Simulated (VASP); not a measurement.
# Si in VASP: a series of runs

Runs on Si. Level: PBE. Tasks: single point.

Everything below comes from runs of VASP 6.6.1. Logs are shortened: lines on timing, memory, paths and dates and some standing lists are left out, and cuts for length are marked.

### Step 1. The cell of the first run

The cell holds a slab with vacuum, 2 atoms: a = 3.813 Å, b = 3.813 Å, c = 28.000 Å, α = 90.00°, β = 90.00°, γ = 120.00°.

### Step 2. Single point, PBE

Input file INCAR:

```
ALGO = Normal
DIPOL = 0.5 0.5 0.500
EDIFF = 1E-6
ENCUT = 520
GGA = PE
IDIPOL = 3
ISIF = 2
ISMEAR = 0
LASPH = True
LCHARG = True
LDIPOL = True
LELF = True
LREAL = False
LVACPOTAV = True
LVHAR = True
LWAVE = False
NBANDS = 11
NELM = 60
PREC = Accurate
SIGMA = 0.1
```

Input file KPOINTS:

```
k-points
0
Gamma
  15 15 1
```

Input file POSCAR:

```
Si
1.0
    3.8130000000      0.0000000000      0.0000000000
   -1.9065000000      3.3021548646      0.0000000000
    0.0000000000      0.0000000000     28.0000000000
Si
2
Direct
    0.3333333333      0.6666666667      0.5051071429
    0.6666666667      0.3333333333      0.4948928571
```

Potentials or basis: VASP PAW PBE potentials, release 64 (Si).

Run with:

```bash
$ cat potpaw_PBE.64/Si/POTCAR > POTCAR
$ mpirun -np 1 vasp_std > vasp.out
```

OUTCAR:

```text
EDIFF = 1E-6
   ENCUT = 520
   GGA = PE
   ISIF = 2
   ISMEAR = 0
   LASPH = True
   LREAL = False
   NELM = 60
   PREC = Accurate

 ion  position               nearest neighbor table
   1  0.333  0.667  0.505-   2 2.22   2 2.22   2 2.22
   2  0.667  0.333  0.495-   1 2.22   1 2.22   1 2.22

  LATTYP: Found a hexagonal cell.
 ALAT       =     3.8130000000
 C/A-ratio  =     7.3432992394

  Lattice vectors:

 A1 = (   3.8130000000,   0.0000000000,   0.0000000000)
 A2 = (  -1.9065000000,   3.3021548646,   0.0000000000)
 A3 = (   0.0000000000,   0.0000000000,  28.0000000000)

Analysis of symmetry for initial positions (statically):
=====================================================================
 Subroutine PRICEL returns:
 Original cell was already a primitive cell.

 Routine SETGRP: Setting up the symmetry group for a
 hexagonal supercell.

 Subroutine GETGRP returns: Found 12 space group operations
 (whereof 12 operations were pure point group operations)
 out of a pool of 24 trial point group operations.

The static configuration has the point symmetry D_3d.

Analysis of symmetry for dynamics (positions and initial velocities):
=====================================================================
 Subroutine PRICEL returns:
 Original cell was already a primitive cell.

 Routine SETGRP: Setting up the symmetry group for a
 hexagonal supercell.

 Subroutine GETGRP returns: Found 12 space group operations
 (whereof 12 operations were pure point group operations)
 out of a pool of 24 trial point group operations.

The dynamic configuration has the point symmetry D_3d.

 Subroutine INISYM returns: Found 12 space group operations
 (whereof 12 operations are pure point group operations),
 and found     1 'primitive' translations

----------------------------------------------------------------------------------------

                                     Primitive cell

  volume of cell :     352.5513

  direct lattice vectors                    reciprocal lattice vectors
     3.813000000  0.000000000  0.000000000     0.262260687  0.151416278  0.000000000
    -1.906500000  3.302154865  0.000000000     0.000000000  0.302832557  0.000000000
     0.000000000  0.000000000 28.000000000     0.000000000  0.000000000  0.035714286

  length of vectors
     3.813000000  3.813000000 28.000000000     0.302832557  0.302832557  0.035714286

  position of ions in fractional coordinates (direct lattice)
     0.333333333  0.666666667  0.505107143
     0.666666667  0.333333333  0.494892857

  ion indices of the primitive-cell ions
   primitive index   ion index
                 1           1
                 2           2

----------------------------------------------------------------------------------------

 KPOINTS: k-points

Automatic generation of k-mesh.
 Grid dimensions read from file:
 generate k-points for:   15   15    1

 Generating k-lattice:

  Cartesian coordinates                     Fractional coordinates (reciprocal lattice)
     0.017484046  0.010094419  0.000000000     0.066666667  0.000000000  0.000000000
     0.000000000  0.020188837  0.000000000     0.000000000  0.066666667  0.000000000
     0.000000000  0.000000000  0.035714286     0.000000000  0.000000000  1.000000000

  Length of vectors
     0.020188837  0.020188837  0.035714286

  Shift w.r.t. Gamma in fractional coordinates (k-lattice)
     0.000000000  0.000000000  0.000000000

 Subroutine IBZKPT returns following result:
 ===========================================

 Found     27 irreducible k-points:

 Following reciprocal coordinates:
            Coordinates               Weight
  0.000000  0.000000  0.000000      1.000000
  0.066667 -0.000000  0.000000      6.000000
  0.133333  0.000000  0.000000      6.000000
  0.200000  0.000000  0.000000      6.000000
  0.266667  0.000000  0.000000      6.000000
  0.333333  0.000000  0.000000      6.000000
[... 16 lines left out ...]
  0.333333  0.200000  0.000000     12.000000
  0.400000  0.200000  0.000000      6.000000
 [... further k-points ...]
   k-points           NKPTS =     27   k-points in BZ     NKDIM =     27   number of bands    NBANDS=     11
   number of dos      NEDOS =    301   number of ions     NIONS =      2
   total plane-waves  NPLWV = 164640
   dimension x,y,z NGX =    28 NGY =   28 NGZ =  210
   dimension x,y,z NGXF=    56 NGYF=   56 NGZF=  420
   ions per type =               2
   NGX,Y,Z   is equivalent  to a cutoff of  12.21, 12.21, 12.47 a.u.
   NGXF,Y,Z  is equivalent  to a cutoff of  24.42, 24.42, 24.94 a.u.
 SYSTEM =  unknown system
   PREC   = accura    normal or accurate (medium, high low for compatibility)
   ISTART =      0    job   : 0-new  1-cont  2-samecut
   ICHARG =      2    charge: 1-file 2-atom 10-const
   ISPIN  =      1    spin polarized calculation?
   LNONCOLLINEAR =      F non collinear calculations
   LSORBIT =      F    spin-orbit coupling
   LASPH  =      T    aspherical Exc in radial PAW
   ENCUT  =  520.0 eV  38.22 Ry    6.18 a.u.   7.09  7.09 52.06*2*pi/ulx,y,z
   NELM   =     60;   NELMIN=  2; NELMDL= -5     # of ELM steps
   EDIFF  = 0.1E-05   stopping-criterion for ELM
   LREAL  =      F    real-space projection
   EDIFFG = 0.1E-04   stopping-criterion for IOM
   NSW    =      0    number of steps for IOM
   IBRION =     -1    ionic relax: 0-MD 1-quasi-New 2-CG
   NFREE  =      0    steps in history (QN), initial steepest desc. (CG)
   ISIF   =      2    stress and relaxation
   ISYM   =      2    0-nonsym 1-usesym 2-fastsym
   POTIM  = 0.5000    time-step for ionic-motion
   TEBEG  =    0.0;   TEEND  =   0.0 temperature during run
   PSTRESS=    0.0 pullay stress
   NELECT =       8.0000    total number of electrons
   NUPDOWN=      -1.0000    fix difference up-down
   EMIN   =  10.00;   EMAX   =-10.00  energy-range for DOS
   EFERMI =   0.00;   METHOD = LEGACY
   ISMEAR =     0;   SIGMA  =   0.10  broadening in eV -4-tet -1-fermi 0-gaus
   EFERMI_NEDOS =   21; number of points for ismear=-14 and -15
   IALGO  =     38    algorithm
   IMIX   =      4    mixing-type and parameters
     AMIX     =   0.40;   BMIX     =  1.00
     AMIX_MAG =   1.60;   BMIX_MAG =  1.00
  volume/ion in A,a.u.               =     176.28      1189.57
  Fermi-wavevector in a.u.,A,eV,Ry     =   0.463480  0.875850  2.922714  0.214813
  Thomas-Fermi vector in A             =   1.451675
   LORBIT       =      0    0 simple, 1 ext, 2 COOP (PROOUT), +10 PAW based schemes
   GGA     = PE    functional components
   LHFCALC =     F    Hartree Fock is set to
   AEXX    =    0.0000 exact exchange contribution
   IVDW    =     0    specifies the selected vdW correction
   LEPSILON=     F    determine dielectric tensor
   LRPA    =     F    only Hartree local field effects (RPA)
 non-spin polarized calculation
 Gauss-broadening in eV      SIGMA  =   0.10
  energy-cutoff  :      520.00
  volume of cell :      352.55
 maximum number of plane-waves:      9555
   NGX = 15   NGY = 15   NGZ =105

 number of electron       8.0000000 magnetization

 dipolmoment           0.000000      0.000000     -0.000000 electrons x Angstroem

 Free energy of the ion-electron system (eV)
  ---------------------------------------------------
  ext. energy  EPLUGINS =         0.00000000
  ---------------------------------------------------
  free energy    TOTEN  =        -9.51852856 eV

  energy without entropy =       -9.51752555  energy(sigma->0) =       -9.51802705

 E-fermi :  -3.3498     XC(G=0):  -1.5519

 val. band max:       -3.3497609771   @ k =   0.3333   0.3333   0.0000
 cond. band min:      -3.3497609754   @ k =   0.3333   0.3333   0.0000
 fundamental gap:      0.0000000017
 Fermi energy:        -3.3497609762

 k-point     1 :       0.0000    0.0000    0.0000
  band No.  band energies     occupation
      1     -14.8347      2.00000
      2      -6.6158      2.00000
      3      -4.8787      2.00000
      4      -4.8787      2.00000
      5      -1.2379      0.00000
      6      -0.5377      0.00000
      7      -0.5343      0.00000
      8      -0.5343      0.00000
      9       0.9514      0.00000
     10       1.2284      0.00000
     11       1.6675      0.00000

 k-point     2 :       0.0667   -0.0000    0.0000
  band No.  band energies     occupation
      1     -14.7811      2.00000
      2      -6.5683      2.00000
      3      -5.2809      2.00000
      4      -4.9757      2.00000
      5      -0.9903      0.00000
      6      -0.4969      0.00000
      7      -0.4688      0.00000
      8      -0.3323      0.00000
      9       1.0114      0.00000
     10       1.2883      0.00000
     11       1.7282      0.00000

 k-point     3 :       0.1333    0.0000    0.0000
  band No.  band energies     occupation
      1     -14.6209      2.00000
      2      -6.4758      2.00000
      3      -6.1143      2.00000
      4      -5.2176      2.00000
      5      -1.1318      0.00000
      6      -0.3533      0.00000
      7       0.2241      0.00000
      8       0.3187      0.00000
      9       1.1907      0.00000
     10       1.4595      0.00000
     11       1.7886      0.00000

 k-point     4 :       0.2000    0.0000    0.0000
  band No.  band energies     occupation
      1     -14.3565      2.00000
      2      -7.2539      2.00000
      3      -6.1176      2.00000
      4      -5.5145      2.00000
      5      -1.4921      0.00000
      6      -0.2072      0.00000
      7       1.0413      0.00000
      8       1.1124      0.00000
      9       1.4864      0.00000
     10       1.5138      0.00000
     11       1.7985      0.00000
[... 239 lines left out ...]
 k-point    22 :       0.2667    0.2000    0.0000
  band No.  band energies     occupation
      1     -12.9530      2.00000
      2      -9.8913      2.00000
      3      -7.3613      2.00000
      4      -4.7717      2.00000
      5      -1.8575      0.00000
      6       0.1028      0.00000
      7       1.4758      0.00000
      8       1.7005      0.00000
      9       1.8349      0.00000
     10       3.2640      0.00000
     11       3.5001      0.00000

 k-point    23 :       0.3333    0.2000    0.0000
  band No.  band energies     occupation
      1     -12.4415      2.00000
      2     -10.5699      2.00000
      3      -7.5999      2.00000
      4      -4.2832      2.00000
      5      -2.4792      0.00000
      6      -0.0137      0.00000
      7       1.3258      0.00000
      8       2.4265      0.00000
      9       2.7316      0.00000
     10       3.9681      0.00000
     11       4.2266      0.00000

 k-point    24 :       0.4000    0.2000    0.0000
  band No.  band energies     occupation
      1     -12.1384      2.00000
      2     -10.9322      2.00000
      3      -7.6781      2.00000
      4      -3.9988      2.00000
      5      -2.8119      0.00000
      6      -0.0558      0.00000
      7       1.2340      0.00000
      8       2.8678      0.00000
      9       3.2246      0.00000
     10       4.5685      0.00000
     11       4.7444      0.00000

 [... further k-points ...]
[... 5 lines left out ...]
  --------------------------------------------------------------------------------------
  -------------------------------------------------------------------------------------
  Total        1.9176292      1.9176292      0.0653154     -0.0000000      0.0000000      0.0000000
  in kB        8.7147099      8.7147099      0.2968273     -0.0000000      0.0000000      0.0000000
  external PRESSURE =       5.9087490 kB  Pullay stress =       0.0000000 kB

 VOLUME and BASIS-vectors are now :
 -----------------------------------------------------------------------------
  energy-cutoff  :      520.00
  volume of cell :      352.55
      direct lattice vectors                 reciprocal lattice vectors
     3.813000000  0.000000000  0.000000000     0.262260687  0.151416278  0.000000000
    -1.906500000  3.302154865  0.000000000     0.000000000  0.302832557  0.000000000
     0.000000000  0.000000000 28.000000000     0.000000000  0.000000000  0.035714286

 POSITION                                       TOTAL-FORCE (eV/Angst)
 -----------------------------------------------------------------------------------
     -0.00000      2.20144     14.14300         0.000000      0.000000      0.241277
      1.90650      1.10072     13.85700        -0.000000     -0.000000     -0.241277
 -----------------------------------------------------------------------------------
    total drift:                                0.000000     -0.000000     -0.000000

  FREE ENERGIE OF THE ION-ELECTRON SYSTEM (eV)
  ---------------------------------------------------
  free  energy   TOTEN  =        -9.5185285565 eV

  energy  without entropy=       -9.5175255528  energy(sigma->0) =       -9.51802705

 vacuum level on the upper side and lower side of the slab         1.216         1.216
```

Wall time 91 s (1 thread of AMD EPYC 9R45 (Zen 5), shared host); peak memory 0.39 GiB.

Results:

| Item | Value |
| --- | --- |
| Free energy | -9.5185 eV |
| Largest force | 0.241 eV/Å |
| Band gap on the k mesh | zero (filled and empty bands touch) |

Forces in eV/Å, atoms in the order of the input:
```
Si   0.000  0.000  0.241
Si   0.000  0.000 -0.241
```

Levels at points of the mesh, in eV from the Fermi level:
| k point | band 2 | band 3 | band 4 | band 5 | band 6 | band 7 |
| --- | --- | --- | --- | --- | --- | --- |
| (0.00, 0.00, 0.00) | -3.27 | -1.53 | -1.53 | 2.11 | 2.81 | 2.82 |

### Step 3. Single point, PBE

Input file INCAR:

```
SYSTEM = Si
ALGO = Normal
DIPOL = 0.5 0.5 0.500
EDIFF = 1E-7
ENCUT = 520
GGA = PE
IDIPOL = 3
ISIF = 2
ISMEAR = 0
LASPH = .True.
LCHARG = .False.
LDIPOL = .True.
LREAL = .False.
LWAVE = .False.
NBANDS = 11
NELM = 100
PREC = Accurate
SIGMA = 0.1
```

Input file KPOINTS:

```
k-points
0
Gamma
  15 15 1
  0 0 0
```

Input file POSCAR:

```
Si
1.0
    3.8130000000      0.0000000000      0.0000000000
   -1.9065000000      3.3021548646      0.0000000000
    0.0000000000      0.0000000000     28.0000000000
Si
2
Direct
    0.3333333333      0.6666666667      0.5101964286
    0.6666666667      0.3333333333      0.4898035714
```

Potentials or basis: VASP PAW PBE potentials, release 64 (Si).

Run with:

```bash
$ cat potpaw_PBE.64/Si/POTCAR > POTCAR
$ mpirun -np 1 vasp_std > vasp.out
```

OUTCAR:

```text
SYSTEM = Si
   EDIFF = 1E-7
   ENCUT = 520
   GGA = PE
   ISIF = 2
   ISMEAR = 0
   LASPH = .True.
   LREAL = .False.
   NELM = 100
   PREC = Accurate

 ion  position               nearest neighbor table
   1  0.333  0.667  0.510-   2 2.27   2 2.27   2 2.27
   2  0.667  0.333  0.490-   1 2.27   1 2.27   1 2.27

  LATTYP: Found a hexagonal cell.
 ALAT       =     3.8130000000
 C/A-ratio  =     7.3432992394

  Lattice vectors:

 A1 = (   3.8130000000,   0.0000000000,   0.0000000000)
 A2 = (  -1.9065000000,   3.3021548646,   0.0000000000)
[... 526 lines left out ...]

  FORCE on cell =-STRESS in cart. coord.  units (eV):
  Direction    XX          YY          ZZ          XY          YZ          ZX
  --------------------------------------------------------------------------------------
  -------------------------------------------------------------------------------------
  Total        0.7188770      0.7188770     -0.1040144      0.0000000      0.0000000     -0.0000000
  in kB        3.2669530      3.2669530     -0.4726960      0.0000000      0.0000000     -0.0000000
  external PRESSURE =       2.0204033 kB  Pullay stress =       0.0000000 kB

 VOLUME and BASIS-vectors are now :
 -----------------------------------------------------------------------------
  energy-cutoff  :      520.00
  volume of cell :      352.55
      direct lattice vectors                 reciprocal lattice vectors
     3.813000000  0.000000000  0.000000000     0.262260687  0.151416278  0.000000000
    -1.906500000  3.302154865  0.000000000     0.000000000  0.302832557  0.000000000
     0.000000000  0.000000000 28.000000000     0.000000000  0.000000000  0.035714286

 POSITION                                       TOTAL-FORCE (eV/Angst)
 -----------------------------------------------------------------------------------
     -0.00000      2.20144     14.28550         0.000000      0.000000     -0.175985
      1.90650      1.10072     13.71450         0.000000     -0.000000      0.175985
 -----------------------------------------------------------------------------------
    total drift:                               -0.000000      0.000000      0.000000

  FREE ENERGIE OF THE ION-ELECTRON SYSTEM (eV)
  ---------------------------------------------------
  free  energy   TOTEN  =        -9.5486957460 eV

  energy  without entropy=       -9.5476927422  energy(sigma->0) =       -9.54819424

 vacuum level on the upper side and lower side of the slab         1.182         1.182
```

It took 77 s on 1 thread of AMD EPYC 9R45 (Zen 5), shared host; peak memory 0.41 GiB.

What came out:

- Free energy: -9.5487 eV
- Largest force: 0.176 eV/Å
- Band gap on the k mesh: zero (filled and empty bands touch)

Forces in eV/Å, atoms in the order of the input:
```
Si   0.000  0.000 -0.176
Si   0.000  0.000  0.176
```

### Step 4. Single point, PBE

Input file INCAR:

```
SYSTEM = Si
ALGO     = Normal         ! electronic algorithm
DIPOL    = 0.5 0.5 0.500
EDIFF    = 1E-7           ! SCF threshold, eV
ENCUT    = 520            ! plane-wave cutoff, eV
GGA      = PE             ! functional
IDIPOL   = 3            
ISIF     = 2              ! what is computed and relaxed
ISMEAR   = 0              ! smearing method
LASPH    = .TRUE.         ! aspherical terms in the spheres
LCHARG   = .FALSE.        ! write CHGCAR
LDIPOL   = .TRUE.       
LREAL    = .FALSE.        ! projectors in reciprocal space
LWAVE    = .FALSE.        ! write WAVECAR
NBANDS   = 11             ! bands
NELM     = 100            ! most SCF steps
PREC     = Accurate       ! precision mode
SIGMA    = 0.1            ! smearing width, eV
```

Input file KPOINTS:

```
k-points
0
G
  15 15 1
  0 0 0
```

Input file POSCAR:

```
Si
1.0
    3.8130000000      0.0000000000      0.0000000000
   -1.9065000000      3.3021548646      0.0000000000
    0.0000000000      0.0000000000     28.0000000000
Si
2
Direct
    0.3333333333      0.6666666667      0.5153035714
    0.6666666667      0.3333333333      0.4846964286
```

Run with:

```bash
$ cat potpaw_PBE.64/Si/POTCAR > POTCAR
$ mpirun -np 1 vasp_std > vasp.out
```

It took 74 s on 1 thread of AMD EPYC 9R45 (Zen 5), shared host; peak memory 0.4 GiB.

It converged, with:

- Free energy: -9.3328 eV
- Largest force: 1.421 eV/Å
- Band gap on the k mesh: zero (bands 4 and 5 overlap by 0.08 eV)

Forces on the atoms (eV/Å):
```
Si   0.000  0.000 -1.421
Si   0.000  0.000  1.421
```

Levels at points of the mesh, in eV from the Fermi level:
```tsv
k point	band 1	band 2	band 3	band 4	band 5	band 6	band 7	band 8
(0.00, 0.00, 0.00)	-10.36	-3.43	0.00	0.00	1.65	3.04	3.86	3.86
```

[end of part 1 of 2]

The gap in the log of VASP goes by the Fermi energy; the results here count the filled bands.